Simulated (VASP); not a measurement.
Wanted: the native input for a VASP 6.6.1 run.

| Quantity | Value |
| --- | --- |
| Task | relaxation of cell and atoms |
| Functional | PBEsol |
| Potentials or basis | VASP PAW PBE potentials, release 64 (Rb_sv) |
| Cutoff | 600 eV |
| k mesh | 12 × 12 × 4 |
| Occupations | gaussian, width 0.1 eV |
| Spin | no spin polarisation |
| Target pressure | 20 GPa |
| Dipole correction | no |
| Further INCAR settings | ALGO = Fast; EDIFF = 1e-06; IBRION = 2; EDIFFG = -0.008; NSW = 70; ISIF = 3 |

The structure of Rb lies in POSCAR:

```
Rb
1.0
    3.6274908743      0.0000000000      0.0000000000
   -1.8137454371      3.1414992492      0.0000000000
    0.0000000000      0.0000000000     11.9079804656
Rb
4
Direct
    0.0000000000      0.0000000000      0.0000000000
    0.3333333333      0.6666666667      0.7500000000
    0.0000000000      0.0000000000      0.5000000000
    0.6666666667      0.3333333333      0.2500000000
```

This isn't the form of Rb at room conditions, which is bcc.

One way to write it, as run:

INCAR

```
SYSTEM = Rb
PREC = Accurate
ENCUT = 600
EDIFF = 1E-6
ISMEAR = 0
SIGMA = 0.1
LREAL = .False.
LASPH = .True.
NELM = 60
ALGO = Fast
ISIF = 3
LWAVE = .False.
LCHARG = .False.
GGA = PS
IBRION = 2
NSW = 70
EDIFFG = -0.008
PSTRESS = 200.0
```

KPOINTS

```
regular mesh
0
Gamma
  12 12 4
  0 0 0
```

Potentials or basis: VASP PAW PBE potentials, release 64 (Rb_sv).

Command:

```console
$ cat potpaw_PBE.64/Rb_sv/POTCAR > POTCAR
$ mpirun -np 1 vasp_std > vasp.out
```

It gave:

```
Relaxed volume                                             : 26.62 Å³/atom
Relaxed cell                                               : a = 3.343 Å, b = 3.343 Å, c = 11.001 Å, α = 90.00°, β = 90.00°, γ = 120.00°
Space group after relaxing (to 0.1 Å)                      : P6_3/mmc (No. 194)
Energy change on relaxing (the run minimises the enthalpy) : +716.1 meV/atom
Ionic steps                                                : 9
Pressure after relaxing                                    : 20.0 GPa
Band gap on the k mesh                                     : zero (bands 18 and 19 overlap by 1.24 eV)
```

Caveat: the cell is relaxed towards a set pressure, so the run minimises the enthalpy, not the energy; the volume moved by over 15 % at a fixed basis, so the end points are rough; the PAW data sets were made with another functional, which shifts forces and pressure a little.

It took 32 min on 1 thread of Intel(R) Xeon(R) 6975P-C (Granite Rapids) (shared host), peak memory 0.4 GiB.
